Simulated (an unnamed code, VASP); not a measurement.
Y: VASP beside the unnamed code

```
CELL_PARAMETERS angstrom
2.04994 -3.15193 0.00000
2.04994 3.15193 0.00000
0.00000 0.00000 5.65581
ATOMIC_POSITIONS crystal
Y 0.00000 0.00000 0.00000
```

Alike in both runs: task single point; functional PBE; k mesh 6 × 6 × 4; occupations gaussian, width 0.1 eV; no spin polarisation.

```csv
,VASP,unnamed code
version,VASP 6.6.1,unnamed code
potentials or method,"VASP PAW PBE potentials, release 64 (Y_sv)","scalar-relativistic, plane waves, PAW"
plane-wave cutoff (eV),520,420
valence electrons in the cell,11,11
```

```tsv
	VASP	unnamed code	unnamed code less VASP
gap on the k mesh at the Fermi level (eV)	none	none	-
pressure (GPa)	-4.4	-4.4	+0.01
traceless stress, the component that is largest in VASP (GPa)	-1.17	-1.17	+0.001
```

A gap of «none» marks a metal or a gap that the smearing closes.

Run times:

|  | VASP | unnamed code |
| --- | --- | --- |
| wall time | not given | 2.9 s |
| run on | 1 core | 1 thread |
| processor | Intel Xeon 6975P-C (Granite Rapids) | Arm Neoverse N1 |
| launch command | `mpirun -np 1 vasp_std > vasp.out` | `dft run input.yaml --threads 1 --pin off --max-ram 2560MiB --backend cpu --events-out ev --progress --plain --runs-dir out` |

Each run was timed once on a shared host, so it is rough. A time includes anything else that the run computed. The unnamed code was a development build. These times show the scale of the cost.
